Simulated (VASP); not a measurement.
# Zr5N2 (P-3m1) in VASP: notebook

Zr5N2 is run at these levels: PBE; tasks: relaxation of cell and atoms.

Everything below comes from runs of VASP 6.6.1. Logs are shortened: lines on timing, memory, paths and dates and some standing lists are left out, and cuts for length are marked.

## (1) The cell of the first run

It takes space group P-3m1 (No. 164, trigonal). The conventional cell has a = 3.180 Å, b = 3.180 Å, c = 12.500 Å, α = 90.00°, β = 90.00°, γ = 120.00°. Zr (site symmetry 3m) has 3 N at 2.22 Å within 2.9 Å. Zr (site symmetry 3m) has 3 N at 2.22 Å within 2.9 Å. Zr (site symmetry -3m) has 12 Zr at 3.10 to 3.18 Å and 2 N at 3.75 Å within 4.1 Å. N (site symmetry 3m) has 6 Zr at 2.22 Å within 2.9 Å.

## (2) Relaxation of cell and atoms, PBE

INCAR reads:

```
SYSTEM = Zr5N2
ALGO = Normal ; EDIFF = 1E-6
EDIFFG = -0.08 ; ENCUT = 600
GGA = PE ; IBRION = 2
ISIF = 3 ; ISMEAR = 0
LASPH = .True. ; LCHARG = .False.
LREAL = .False. ; LWAVE = .False.
NELM = 60 ; NSW = 36
PREC = Accurate ; SIGMA = 0.2
```

KPOINTS reads:

```
k-points
0
Gamma
  6 6 2
  0 0 0
```

POSCAR reads:

```
Zr5N2
1.0
    3.1800000000      0.0000000000      0.0000000000
   -1.5900000000      2.7539607800      0.0000000000
    0.0000000000      0.0000000000     12.5000000000
Zr N
5 2
Direct
    0.6666666700      0.3333333300      0.8000000000
    0.3333333300      0.6666666700      0.6000000000
    0.3333333300      0.6666666700      0.2000000000
    0.6666666700      0.3333333300      0.4000000000
    0.0000000000      0.0000000000      0.0000000000
    0.0000000000      0.0000000000      0.7000000000
    0.0000000000      0.0000000000      0.3000000000
```

Potentials or basis: VASP PAW PBE potentials, release 64 (Zr_sv, N).

Launch:

```sh
$ cat potpaw_PBE.64/Zr_sv/POTCAR potpaw_PBE.64/N/POTCAR > POTCAR
$ mpirun -np 1 vasp_std > vasp.out
```

OUTCAR:

```text
SYSTEM = Zr5N2
   EDIFF = 1E-6
   EDIFFG = -0.08
   ENCUT = 600
   GGA = PE
   IBRION = 2
   ISIF = 3
   ISMEAR = 0
   LASPH = .True.
   LREAL = .False.
   NELM = 60
   NSW = 36
   PREC = Accurate

 ion  position               nearest neighbor table
   1  0.667  0.333  0.800-   6 2.22   6 2.22   6 2.22   2 3.10   2 3.10   5 3.10   5 3.10   5 3.10
                             2 3.10
   2  0.333  0.667  0.600-   6 2.22   6 2.22   6 2.22   1 3.10   4 3.10   1 3.10   4 3.10   1 3.10
                             4 3.10
   3  0.333  0.667  0.200-   7 2.22   7 2.22   7 2.22   4 3.10   4 3.10   5 3.10   5 3.10   5 3.10
                             4 3.10
   4  0.667  0.333  0.400-   7 2.22   7 2.22   7 2.22   3 3.10   2 3.10   3 3.10   2 3.10   3 3.10
                             2 3.10
   5  0.000  0.000  0.000-   1 3.10   3 3.10   3 3.10   1 3.10   1 3.10   3 3.10
   6  0.000  0.000  0.700-   1 2.22   2 2.22   1 2.22   2 2.22   1 2.22   2 2.22
   7  0.000  0.000  0.300-   3 2.22   4 2.22   3 2.22   4 2.22   3 2.22   4 2.22

  LATTYP: Found a hexagonal cell.
 ALAT       =     3.1800000000
 C/A-ratio  =     3.9308176101

  Lattice vectors:

 A1 = (   3.1800000000,   0.0000000000,   0.0000000000)
 A2 = (  -1.5900000000,   2.7539607800,   0.0000000000)
 A3 = (   0.0000000000,   0.0000000000,  12.5000000000)

Analysis of symmetry for initial positions (statically):
=====================================================================
 Subroutine PRICEL returns:
 Original cell was already a primitive cell.

 Routine SETGRP: Setting up the symmetry group for a
 hexagonal supercell.

 Subroutine GETGRP returns: Found 12 space group operations
 (whereof 12 operations were pure point group operations)
 out of a pool of 24 trial point group operations.

The static configuration has the point symmetry D_3d.

Analysis of symmetry for dynamics (positions and initial velocities):
=====================================================================
 Subroutine PRICEL returns:
 Original cell was already a primitive cell.

 Routine SETGRP: Setting up the symmetry group for a
 hexagonal supercell.

 Subroutine GETGRP returns: Found 12 space group operations
 (whereof 12 operations were pure point group operations)
 out of a pool of 24 trial point group operations.

The dynamic configuration has the point symmetry D_3d.

 Subroutine INISYM returns: Found 12 space group operations
 (whereof 12 operations are pure point group operations),
 and found     1 'primitive' translations

----------------------------------------------------------------------------------------

                                     Primitive cell

  volume of cell :     109.4699

  direct lattice vectors                    reciprocal lattice vectors
     3.180000000  0.000000000  0.000000000     0.314465409  0.181556689  0.000000000
    -1.590000000  2.753960780  0.000000000     0.000000000  0.363113377  0.000000000
     0.000000000  0.000000000 12.500000000     0.000000000  0.000000000  0.080000000

  length of vectors
     3.180000000  3.179999997 12.500000000     0.363113377  0.363113377  0.080000000

  position of ions in fractional coordinates (direct lattice)
     0.666666670  0.333333330  0.800000000
     0.333333330  0.666666670  0.600000000
     0.333333330  0.666666670  0.200000000
     0.666666670  0.333333330  0.400000000
     0.000000000  0.000000000  0.000000000
     0.000000000  0.000000000  0.700000000
     0.000000000  0.000000000  0.300000000

  ion indices of the primitive-cell ions
   primitive index   ion index
                 1           1
                 2           2
                 3           3
                 4           4
                 5           5
                 6           6
                 7           7

----------------------------------------------------------------------------------------

 KPOINTS: k-points

Automatic generation of k-mesh.
 Grid dimensions read from file:
 generate k-points for:    6    6    2

 Generating k-lattice:

  Cartesian coordinates                     Fractional coordinates (reciprocal lattice)
     0.052410901  0.030259448  0.000000000     0.166666667  0.000000000  0.000000000
     0.000000000  0.060518896  0.000000000     0.000000000  0.166666667  0.000000000
     0.000000000  0.000000000  0.040000000     0.000000000  0.000000000  0.500000000

  Length of vectors
     0.060518896  0.060518896  0.040000000

  Shift w.r.t. Gamma in fractional coordinates (k-lattice)
     0.000000000  0.000000000  0.000000000

 Subroutine IBZKPT returns following result:
 ===========================================

 Found     14 irreducible k-points:

 Following reciprocal coordinates:
            Coordinates               Weight
  0.000000  0.000000  0.000000      1.000000
  0.166667 -0.000000  0.000000      6.000000
  0.333333  0.000000  0.000000      6.000000
  0.500000 -0.000000  0.000000      3.000000
  0.166667  0.166667  0.000000      6.000000
  0.333333  0.166667  0.000000     12.000000
  0.333333  0.333333  0.000000      2.000000
  0.000000  0.000000  0.500000      1.000000
  0.166667 -0.000000  0.500000      6.000000
  0.333333  0.000000  0.500000      6.000000
  0.500000 -0.000000  0.500000      3.000000
  0.166667  0.166667  0.500000      6.000000
  0.333333  0.166667  0.500000     12.000000
  0.333333  0.333333  0.500000      2.000000
   k-points           NKPTS =     14   k-points in BZ     NKDIM =     14   number of bands    NBANDS=     42
   number of dos      NEDOS =    301   number of ions     NIONS =      7
   total plane-waves  NPLWV =  78400
   dimension x,y,z NGX =    28 NGY =   28 NGZ =  100
   dimension x,y,z NGXF=    56 NGYF=   56 NGZF=  200
   ions per type =               5   2
   NGX,Y,Z   is equivalent  to a cutoff of  14.64, 14.64, 13.30 a.u.
   NGXF,Y,Z  is equivalent  to a cutoff of  29.28, 29.28, 26.60 a.u.
 SYSTEM =  Zr5N2
   PREC   = accura    normal or accurate (medium, high low for compatibility)
   ISTART =      0    job   : 0-new  1-cont  2-samecut
   ICHARG =      2    charge: 1-file 2-atom 10-const
   ISPIN  =      1    spin polarized calculation?
   LNONCOLLINEAR =      F non collinear calculations
   LSORBIT =      F    spin-orbit coupling
   LASPH  =      T    aspherical Exc in radial PAW
   ENCUT  =  600.0 eV  44.10 Ry    6.64 a.u.   6.35  6.35 24.97*2*pi/ulx,y,z
   NELM   =     60;   NELMIN=  2; NELMDL= -5     # of ELM steps
   EDIFF  = 0.1E-05   stopping-criterion for ELM
   LREAL  =      F    real-space projection
   EDIFFG = -.8E-01   stopping-criterion for IOM
   NSW    =     36    number of steps for IOM
   IBRION =      2    ionic relax: 0-MD 1-quasi-New 2-CG
   NFREE  =      1    steps in history (QN), initial steepest desc. (CG)
   ISIF   =      3    stress and relaxation
   ISYM   =      2    0-nonsym 1-usesym 2-fastsym
   POTIM  = 0.5000    time-step for ionic-motion
   TEBEG  =    0.0;   TEEND  =   0.0 temperature during run
   PSTRESS=    0.0 pullay stress
   NELECT =      70.0000    total number of electrons
   NUPDOWN=      -1.0000    fix difference up-down
   EMIN   =  10.00;   EMAX   =-10.00  energy-range for DOS
   EFERMI =   0.00;   METHOD = LEGACY
   ISMEAR =     0;   SIGMA  =   0.20  broadening in eV -4-tet -1-fermi 0-gaus
   EFERMI_NEDOS =   21; number of points for ismear=-14 and -15
   IALGO  =     38    algorithm
   IMIX   =      4    mixing-type and parameters
     AMIX     =   0.40;   BMIX     =  1.00
     AMIX_MAG =   1.60;   BMIX_MAG =  1.00
  volume/ion in A,a.u.               =      15.64       105.53
  Fermi-wavevector in a.u.,A,eV,Ry     =   1.410401  2.665271 27.065123  1.989230
  Thomas-Fermi vector in A             =   2.532358
   LORBIT       =      0    0 simple, 1 ext, 2 COOP (PROOUT), +10 PAW based schemes
   GGA     = PE    functional components
   LHFCALC =     F    Hartree Fock is set to
   AEXX    =    0.0000 exact exchange contribution
   IVDW    =     0    specifies the selected vdW correction
   LEPSILON=     F    determine dielectric tensor
   LRPA    =     F    only Hartree local field effects (RPA)
 conjugate gradient relaxation of ions
 non-spin polarized calculation
 Gauss-broadening in eV      SIGMA  =   0.20
  energy-cutoff  :      600.00
  volume of cell :      109.47
 maximum number of plane-waves:      3673
 NGX is ok and might be reduce to    28

--------------------------------------- Ionic step        1  -------------------------------------------

 number of electron      70.0000003 magnetization

 Free energy of the ion-electron system (eV)
  ---------------------------------------------------
  ext. energy  EPLUGINS =         0.00000000
  ---------------------------------------------------
  free energy    TOTEN  =       -65.70398483 eV

  energy without entropy =      -65.58667607  energy(sigma->0) =      -65.64533045

 E-fermi :  10.7129     XC(G=0): -12.0418

 val. band max:       10.6385506326   @ k =   0.3333   0.0000   0.0000
 cond. band min:      10.7310529393   @ k =   0.5000  -0.0000   0.5000
 fundamental gap:      0.0925023068
 Fermi energy:        10.7128721954

 k-point     1 :       0.0000    0.0000    0.0000
  band No.  band energies     occupation
      1     -37.9175      2.00000
      2     -37.8945      2.00000
      3     -37.6991      2.00000
      4     -37.6062      2.00000
      5     -37.5970      2.00000
      6     -16.6508      2.00000
[... 903 lines left out ...]
  energy  without entropy=      -66.3519733995  energy(sigma->0) =      -66.40869823

--------------------------------------- Ionic step        8  -------------------------------------------

 number of electron      70.0000002 magnetization

 Free energy of the ion-electron system (eV)
  ---------------------------------------------------
  ext. energy  EPLUGINS =         0.00000000
  ---------------------------------------------------
  free energy    TOTEN  =       -66.46731534 eV

  energy without entropy =      -66.35440193  energy(sigma->0) =      -66.41085863

 E-fermi :   9.3560     XC(G=0): -11.4737

 val. band max:        9.3364461646   @ k =   0.3333   0.0000   0.5000
 cond. band min:       9.3834718812   @ k =   0.1667  -0.0000   0.5000
 fundamental gap:      0.0470257165
 Fermi energy:         9.3560173029

 k-point     1 :       0.0000    0.0000    0.0000
  band No.  band energies     occupation
      1     -39.5315      2.00000
      2     -39.5218      2.00000
      3     -39.3897      2.00000
      4     -39.3548      2.00000
      5     -39.3286      2.00000
      6     -18.0457      2.00000
[... 653 lines left out ...]
  FREE ENERGIE OF THE ION-ELECTRON SYSTEM (eV)
  ---------------------------------------------------
  free  energy   TOTEN  =       -66.4673153427 eV

  energy  without entropy=      -66.3544019265  energy(sigma->0) =      -66.41085863

 reached required accuracy - stopping structural energy minimisation
```

Run time: 6.3 min. Hardware: 1 thread of Intel Xeon 6975P-C (Granite Rapids), shared host; peak memory 0.31 GiB.

Results:

```yaml
Free_energy: -66.4673 eV
Relaxed_volume: 17.53 Å³/atom
Relaxed_cell: a = 3.272 Å, b = 3.272 Å, c = 13.237 Å, α = 90.00°, β = 90.00°, γ = 120.00°
Space_group_after_relaxing_to_0.1_Å: P-3m1 (No. 164)
Energy_gained_by_relaxing: 109.0 meV/atom
Ionic_steps: 8
Pressure_after_relaxing: -0.3 GPa
Largest_force_after_relaxing: 0.071 eV/Å
Band_gap_on_the_k_mesh: zero (bands 35 and 36 overlap by 0.91 eV)
```

Forces in eV/Å, atoms in the order of the input:
```
Zr   0.000  0.000 -0.071
Zr   0.000  0.000 -0.027
Zr   0.000  0.000  0.071
Zr   0.000  0.000  0.027
Zr   0.000  0.000  0.000
N    0.000  0.000 -0.015
N    0.000  0.000  0.015
```

Stress tensor (GPa, compression positive):
```
-0.30  0.00  0.00
 0.00 -0.30  0.00
 0.00  0.00 -0.41
```

Step by step:
| step | energy change (eV) | largest force (eV/Å) | pressure (GPa) | volume (Å³) |
| --- | --- | --- | --- | --- |
| 1 | 0.0000 | 0.5830 | 18.72 | 109.47 |
| 2 | 0.5704 | 1.4575 | -17.70 | 141.00 |
| 3 | -0.6634 | 1.0290 | -1.06 | 121.71 |
| 4 | -0.6644 | 1.0154 | -0.51 | 121.26 |
| 5 | -0.7552 | 0.2543 | 0.05 | 121.84 |
| 6 | -0.7614 | 0.1316 | 0.31 | 122.02 |
| 7 | -0.7614 | 0.1220 | 0.34 | 122.04 |
| 8 | -0.7633 | 0.0708 | -0.33 | 122.69 |

Final structure:
```yaml
crystal:
  lattice:
    - [3.27152, 0.00000, 0.00000]
    - [-1.63576, 2.83322, 0.00000]
    - [0.00000, 0.00000, 13.23659]
  atoms:
    - { symbol: Zr, position: [0.66667, 0.33333, 0.79750] }
    - { symbol: Zr, position: [0.33333, 0.66667, 0.60569] }
    - { symbol: Zr, position: [0.33333, 0.66667, 0.20250] }
    - { symbol: Zr, position: [0.66667, 0.33333, 0.39431] }
    - { symbol: Zr, position: [0.00000, 0.00000, 0.00000] }
    - { symbol: N, position: [0.00000, 0.00000, 0.69846] }
    - { symbol: N, position: [0.00000, 0.00000, 0.30154] }
```

Levels at points of the mesh, in eV from the Fermi level:
```csv
k point,band 31,band 32,band 33,band 34,band 35,band 36,band 37,band 38,band 39,band 40
"(0.00, 0.00, 0.00)",-1.40,-0.73,0.09,0.67,0.67,0.74,0.74,0.79,1.16,1.16
"(0.50, 0.00, 0.00)",-1.88,-1.64,-0.57,-0.30,-0.05,0.11,1.19,1.64,1.83,2.27
"(0.00, 0.00, 0.50)",-1.29,-0.75,0.36,0.49,0.57,0.57,0.89,0.89,1.18,1.18
"(0.50, 0.00, 0.50)",-2.05,-1.59,-0.59,-0.26,-0.11,0.24,1.19,1.61,1.65,2.36
```

Caveat: the k points lie up to 0.37 Å⁻¹ apart in the final cell, too coarse for converged energies and pressures of a metal; the relaxation stopped at a loose force limit of 0.08 eV/Å, so its end isn't a converged minimum.

(Continued in part 2 of 2.)

The gap in the log of VASP goes by the Fermi energy; the results here count the filled bands.